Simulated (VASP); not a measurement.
# SrTiO3 (Pm-3m) in VASP: single point with PBE

Aim: the single point of SrTiO3 with PBE.

All numbers are computed with VASP 6.6.1; they aren't measurements. Logs are shortened: lines on timing, memory, paths and dates and some standing lists are left out, and cuts for length are marked.

## (1) The cell of the first run

The structure is cubic, space group Pm-3m (No. 221). Conventional cell: a = 3.905 Å, b = 3.905 Å, c = 3.905 Å, α = 90.00°, β = 90.00°, γ = 90.00°. Sr (site symmetry m-3m) has 12 O at 2.76 Å and 8 Ti at 3.38 Å within 3.6 Å. Within 2.6 Å of Ti (site symmetry m-3m) lie 6 O at 1.95 Å. O (site symmetry 4/mmm) has 2 Ti at 1.95 Å within 2.6 Å.

## (2) Single point, PBE

Input file INCAR:

```
SYSTEM = SrTiO3
ALGO     = Normal         ! electronic algorithm
EDIFF    = 1E-6           ! SCF threshold, eV
ENCUT    = 600            ! plane-wave cutoff, eV
GGA      = PE             ! functional
GGA_COMPAT= .FALSE.      
ISIF     = 2              ! what is computed and relaxed
ISMEAR   = 0              ! smearing method
LASPH    = .TRUE.         ! aspherical terms in the spheres
LCHARG   = .FALSE.        ! write CHGCAR
LREAL    = .FALSE.        ! projectors in reciprocal space
LWAVE    = .FALSE.        ! write WAVECAR
NBANDS   = 28             ! bands
NELM     = 120            ! most SCF steps
PREC     = Accurate       ! precision mode
SIGMA    = 0.02           ! smearing width, eV
```

Input file KPOINTS:

```
k-points
0
G
  8 8 8
  0 0 0
```

Input file POSCAR:

```
SrTiO3
1.0
    3.9052800000      0.0000000000      0.0000000000
    0.0000000000      3.9052800000      0.0000000000
    0.0000000000      0.0000000000      3.9052800000
Sr Ti O
1 1 3
Direct
    0.5000000000      0.5000000000      0.5000000000
    0.0000000000      0.0000000000      0.0000000000
    0.5000000000      0.0000000000      0.0000000000
    0.0000000000      0.5000000000      0.0000000000
    0.0000000000      0.0000000000      0.5000000000
```

Potentials or basis: VASP PAW PBE potentials, release 64 (Sr_sv, Ti_sv, O).

On the command line:

```bash
> cat potpaw_PBE.64/Sr_sv/POTCAR potpaw_PBE.64/Ti_sv/POTCAR potpaw_PBE.64/O/POTCAR > POTCAR
> mpirun -np 1 vasp_std > vasp.out
```

OUTCAR:

```text
SYSTEM = SrTiO3
   EDIFF = 1E-6
   ENCUT = 600
   GGA = PE
   ISIF = 2
   ISMEAR = 0
   LASPH = .TRUE.
   LREAL = .FALSE.
   NELM = 120
   PREC = Accurate

 ion  position               nearest neighbor table
   1  0.500  0.500  0.500-   3 2.76   4 2.76   5 2.76   3 2.76   4 2.76   3 2.76   5 2.76   3 2.76
                             4 2.76   5 2.76   4 2.76   5 2.76   2 3.38   2 3.38   2 3.38   2 3.38
   2  0.000  0.000  0.000-   3 1.95   4 1.95   5 1.95   5 1.95   4 1.95   3 1.95   1 3.38   1 3.38
                             1 3.38   1 3.38   1 3.38   1 3.38   1 3.38   1 3.38
   3  0.500  0.000  0.000-   2 1.95   2 1.95   1 2.76   1 2.76   1 2.76   1 2.76
   4  0.000  0.500  0.000-   2 1.95   2 1.95   1 2.76   1 2.76   1 2.76   1 2.76
   5  0.000  0.000  0.500-   2 1.95   2 1.95   1 2.76   1 2.76   1 2.76   1 2.76

  LATTYP: Found a simple cubic cell.
 ALAT       =     3.9052800000

  Lattice vectors:

 A1 = (   3.9052800000,   0.0000000000,   0.0000000000)
 A2 = (   0.0000000000,   3.9052800000,   0.0000000000)
 A3 = (   0.0000000000,   0.0000000000,   3.9052800000)

Analysis of symmetry for initial positions (statically):
=====================================================================
 Subroutine PRICEL returns:
 Original cell was already a primitive cell.

 Routine SETGRP: Setting up the symmetry group for a
 simple cubic supercell.

 Subroutine GETGRP returns: Found 48 space group operations
 (whereof 48 operations were pure point group operations)
 out of a pool of 48 trial point group operations.

The static configuration has the point symmetry O_h .

Analysis of symmetry for dynamics (positions and initial velocities):
=====================================================================
 Subroutine PRICEL returns:
 Original cell was already a primitive cell.

 Routine SETGRP: Setting up the symmetry group for a
 simple cubic supercell.

 Subroutine GETGRP returns: Found 48 space group operations
 (whereof 48 operations were pure point group operations)
 out of a pool of 48 trial point group operations.

The dynamic configuration has the point symmetry O_h .

 Subroutine INISYM returns: Found 48 space group operations
 (whereof 48 operations are pure point group operations),
 and found     1 'primitive' translations

----------------------------------------------------------------------------------------

                                     Primitive cell

  volume of cell :      59.5603

  direct lattice vectors                    reciprocal lattice vectors
     3.905280000  0.000000000  0.000000000     0.256063586  0.000000000  0.000000000
     0.000000000  3.905280000  0.000000000     0.000000000  0.256063586  0.000000000
     0.000000000  0.000000000  3.905280000     0.000000000  0.000000000  0.256063586

  length of vectors
     3.905280000  3.905280000  3.905280000     0.256063586  0.256063586  0.256063586

  position of ions in fractional coordinates (direct lattice)
     0.500000000  0.500000000  0.500000000
     0.000000000  0.000000000  0.000000000
     0.500000000  0.000000000  0.000000000
     0.000000000  0.500000000  0.000000000
     0.000000000  0.000000000  0.500000000

  ion indices of the primitive-cell ions
   primitive index   ion index
                 1           1
                 2           2
                 3           3
                 4           4
                 5           5

----------------------------------------------------------------------------------------

 KPOINTS: k-points

Automatic generation of k-mesh.
 Grid dimensions read from file:
 generate k-points for:    8    8    8

 Generating k-lattice:

  Cartesian coordinates                     Fractional coordinates (reciprocal lattice)
     0.032007948  0.000000000  0.000000000     0.125000000  0.000000000  0.000000000
     0.000000000  0.032007948  0.000000000     0.000000000  0.125000000  0.000000000
     0.000000000  0.000000000  0.032007948     0.000000000  0.000000000  0.125000000

  Length of vectors
     0.032007948  0.032007948  0.032007948

  Shift w.r.t. Gamma in fractional coordinates (k-lattice)
     0.000000000  0.000000000  0.000000000

 Subroutine IBZKPT returns following result:
 ===========================================

 Found     35 irreducible k-points:

 Following reciprocal coordinates:
            Coordinates               Weight
  0.000000  0.000000  0.000000      1.000000
  0.125000  0.000000  0.000000      6.000000
  0.250000  0.000000  0.000000      6.000000
  0.375000  0.000000  0.000000      6.000000
  0.500000  0.000000  0.000000      3.000000
  0.125000  0.125000  0.000000     12.000000
[... 16 lines left out ...]
  0.375000  0.375000  0.125000     24.000000
  0.500000  0.375000  0.125000     24.000000
 [... further k-points ...]
   k-points           NKPTS =     35   k-points in BZ     NKDIM =     35   number of bands    NBANDS=     28
   number of dos      NEDOS =    301   number of ions     NIONS =      5
   total plane-waves  NPLWV =  32768
   dimension x,y,z NGX =    32 NGY =   32 NGZ =   32
   dimension x,y,z NGXF=    64 NGYF=   64 NGZF=   64
   ions per type =               1   1   3
   NGX,Y,Z   is equivalent  to a cutoff of  13.62, 13.62, 13.62 a.u.
   NGXF,Y,Z  is equivalent  to a cutoff of  27.24, 27.24, 27.24 a.u.
 SYSTEM =  SrTiO3
   PREC   = accura    normal or accurate (medium, high low for compatibility)
   ISTART =      0    job   : 0-new  1-cont  2-samecut
   ICHARG =      2    charge: 1-file 2-atom 10-const
   ISPIN  =      1    spin polarized calculation?
   LNONCOLLINEAR =      F non collinear calculations
   LSORBIT =      F    spin-orbit coupling
   LASPH  =      T    aspherical Exc in radial PAW
   ENCUT  =  600.0 eV  44.10 Ry    6.64 a.u.   7.80  7.80  7.80*2*pi/ulx,y,z
   NELM   =    120;   NELMIN=  2; NELMDL= -5     # of ELM steps
   EDIFF  = 0.1E-05   stopping-criterion for ELM
   LREAL  =      F    real-space projection
   EDIFFG = 0.1E-04   stopping-criterion for IOM
   NSW    =      0    number of steps for IOM
   IBRION =     -1    ionic relax: 0-MD 1-quasi-New 2-CG
   NFREE  =      0    steps in history (QN), initial steepest desc. (CG)
   ISIF   =      2    stress and relaxation
   ISYM   =      2    0-nonsym 1-usesym 2-fastsym
   POTIM  = 0.5000    time-step for ionic-motion
   TEBEG  =    0.0;   TEEND  =   0.0 temperature during run
   PSTRESS=    0.0 pullay stress
   NELECT =      40.0000    total number of electrons
   NUPDOWN=      -1.0000    fix difference up-down
   EMIN   =  10.00;   EMAX   =-10.00  energy-range for DOS
   EFERMI =   0.00;   METHOD = LEGACY
   ISMEAR =     0;   SIGMA  =   0.02  broadening in eV -4-tet -1-fermi 0-gaus
   EFERMI_NEDOS =   21; number of points for ismear=-14 and -15
   IALGO  =     38    algorithm
   IMIX   =      4    mixing-type and parameters
     AMIX     =   0.40;   BMIX     =  1.00
     AMIX_MAG =   1.60;   BMIX_MAG =  1.00
  volume/ion in A,a.u.               =      11.91        80.39
  Fermi-wavevector in a.u.,A,eV,Ry     =   1.433648  2.709203 27.964703  2.055348
  Thomas-Fermi vector in A             =   2.553143
   LORBIT       =      0    0 simple, 1 ext, 2 COOP (PROOUT), +10 PAW based schemes
   GGA     = PE    functional components
   LHFCALC =     F    Hartree Fock is set to
   AEXX    =    0.0000 exact exchange contribution
   IVDW    =     0    specifies the selected vdW correction
   LEPSILON=     F    determine dielectric tensor
   LRPA    =     F    only Hartree local field effects (RPA)
 non-spin polarized calculation
 Gauss-broadening in eV      SIGMA  =   0.02
  energy-cutoff  :      600.00
  volume of cell :       59.56
 maximum number of plane-waves:      2008
 NGX is ok and might be reduce to    32

 number of electron      39.9999979 magnetization

 Free energy of the ion-electron system (eV)
  ---------------------------------------------------
  ext. energy  EPLUGINS =         0.00000000
  ---------------------------------------------------
  free energy    TOTEN  =       -40.08372729 eV

  energy without entropy =      -40.08372729  energy(sigma->0) =      -40.08372729

 E-fermi :   4.2452     XC(G=0): -11.2695

 val. band max:        4.1615806841   @ k =   0.5000   0.5000   0.5000
 cond. band min:       6.0185423850   @ k =   0.0000   0.0000   0.0000
 fundamental gap:      1.8569617009
 Fermi energy:         4.2451808362

 k-point     1 :       0.0000    0.0000    0.0000
  band No.  band energies     occupation
      1     -52.3028      2.00000
      2     -28.6276      2.00000
      3     -28.5492      2.00000
      4     -28.5492      2.00000
      5     -28.5492      2.00000
      6     -13.2657      2.00000
[... 20 lines left out ...]
     27       9.5654      0.00000
     28      10.3728      0.00000

 k-point     2 :       0.1250    0.0000    0.0000
  band No.  band energies     occupation
      1     -52.3026      2.00000
      2     -28.6461      2.00000
      3     -28.5488      2.00000
      4     -28.5488      2.00000
      5     -28.5377      2.00000
      6     -13.2720      2.00000
[... 20 lines left out ...]
     27       9.8416      0.00000
     28      10.7445      0.00000

 k-point     3 :       0.2500    0.0000    0.0000
  band No.  band energies     occupation
      1     -52.3020      2.00000
      2     -28.6820      2.00000
      3     -28.5478      2.00000
      4     -28.5478      2.00000
      5     -28.5185      2.00000
      6     -13.3365      2.00000
[... 20 lines left out ...]
     27      10.5048      0.00000
     28      11.7585      0.00000

 k-point     4 :       0.3750    0.0000    0.0000
  band No.  band energies     occupation
      1     -52.3015      2.00000
      2     -28.7131      2.00000
      3     -28.5467      2.00000
      4     -28.5467      2.00000
      5     -28.5038      2.00000
      6     -13.4414      2.00000
[... 578 lines left out ...]
     27      12.2988      0.00000
     28      12.5756      0.00000

 k-point    23 :       0.3750    0.3750    0.1250
  band No.  band energies     occupation
      1     -52.3000      2.00000
      2     -28.6513      2.00000
      3     -28.6076      2.00000
      4     -28.5566      2.00000
      5     -28.5424      2.00000
      6     -12.8586      2.00000
[... 20 lines left out ...]
     27      12.3602      0.00000
     28      12.8032      0.00000

 k-point    24 :       0.5000    0.3750    0.1250
  band No.  band energies     occupation
      1     -52.2998      2.00000
      2     -28.6449      2.00000
      3     -28.6073      2.00000
      4     -28.5581      2.00000
      5     -28.5545      2.00000
      6     -12.7700      2.00000
[... 20 lines left out ...]
     27      12.4006      0.00000
     28      12.9101      0.00000

 [... further k-points ...]

------------------------ aborting loop because EDIFF is reached ----------------------------------------

  FORCE on cell =-STRESS in cart. coord.  units (eV):
  Direction    XX          YY          ZZ          XY          YZ          ZX
  --------------------------------------------------------------------------------------
  -------------------------------------------------------------------------------------
  Total        1.7632265      1.7632265      1.7632265     -0.0000000     -0.0000000      0.0000000
  in kB       47.4309853     47.4309853     47.4309853     -0.0000000     -0.0000000      0.0000000
  external PRESSURE =      47.4309853 kB  Pullay stress =       0.0000000 kB

 VOLUME and BASIS-vectors are now :
 -----------------------------------------------------------------------------
  energy-cutoff  :      600.00
  volume of cell :       59.56
      direct lattice vectors                 reciprocal lattice vectors
     3.905280000  0.000000000  0.000000000     0.256063586  0.000000000  0.000000000
     0.000000000  3.905280000  0.000000000     0.000000000  0.256063586  0.000000000
     0.000000000  0.000000000  3.905280000     0.000000000  0.000000000  0.256063586

 POSITION                                       TOTAL-FORCE (eV/Angst)
 -----------------------------------------------------------------------------------
      1.95264      1.95264      1.95264         0.000000      0.000000      0.000000
      0.00000      0.00000      0.00000         0.000000      0.000000      0.000000
      1.95264      0.00000      0.00000         0.000000      0.000000      0.000000
      0.00000      1.95264      0.00000         0.000000      0.000000      0.000000
      0.00000      0.00000      1.95264         0.000000      0.000000      0.000000
 -----------------------------------------------------------------------------------
    total drift:                                0.000000      0.000000     -0.000000

  FREE ENERGIE OF THE ION-ELECTRON SYSTEM (eV)
  ---------------------------------------------------
  free  energy   TOTEN  =       -40.0837272864 eV

  energy  without entropy=      -40.0837272864  energy(sigma->0) =      -40.08372729
```

Run time: 1.7 min. Hardware: 1 thread of Oxide Virtual Turin-like, shared host; peak memory 0.19 GiB.

What came out:

```yaml
Free_energy: -40.0837 eV
Pressure: 4.7 GPa
Band_gap_on_the_k_mesh: 1.86 eV (least direct gap 2.21 eV)
```

Caveat: the cell stands under pressure. A k mesh can miss the band edges.
